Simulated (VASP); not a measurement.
Input of a VASP 6.6.1 run:

INCAR

```
GGA = RE
ISMEAR = 0
SIGMA = 0.03
LWAVE = F
LCHARG = F
ISIF = 0
PREC = Accurate
LASPH = T
LREAL = Auto
ALGO = Normal
EDIFF = 1E-6
NELM = 120
GGA_COMPAT = F
ENCUT = 520
EFERMI = MIDGAP
NELMDL = -8
NBANDS = 25
ROPT = -0.00025 -0.00025 -0.00025
ADDGRID = F
```

The input KPOINTS:

```
k-points
0
Gamma
  1 1 1
```

The input POSCAR:

```
SOF2
1.0
   12.0000000000      0.0000000000      0.0000000000
    0.0000000000     11.0000000000      0.0000000000
    0.0000000000      0.0000000000     12.0000000000
O S F
1 1 2
Direct
    0.5867833300      0.4916181800      0.4077958300
    0.4964750000      0.4468181800      0.4721375000
    0.4153833300      0.5586727300      0.4926458300
    0.5376916700      0.4451454500      0.6045375000
```

Potentials or basis: VASP PAW PBE potentials, release 64 (O, S, F).

Command:

```console
$ cat potpaw_PBE.64/O/POTCAR potpaw_PBE.64/S/POTCAR potpaw_PBE.64/F/POTCAR > POTCAR
$ mpirun -np 1 vasp_gam > vasp.out
```

Task: Predict the gap between the frontier levels.

Result: 5.73 eV.

Task: Estimate the largest force.

Result: 1.271 eV/Å.

Forces in eV/Å, atoms in the order of the input:
```
O    0.777  0.254 -0.503
S    0.035 -1.034  0.739
F   -0.793  0.854  0.106
F   -0.019 -0.075 -0.342
```

Caveat: the cell differs from its parent crystal (last atom moved by 0.08 Å along z); the PAW data sets were made with another functional, which shifts forces and pressure a little.

Time and hardware: the revPBE single point behind this (4 atoms in its input) took 68 s of wall time on one MPI rank of AMD EPYC 9R45 (Zen 5). The host was shared with other jobs.
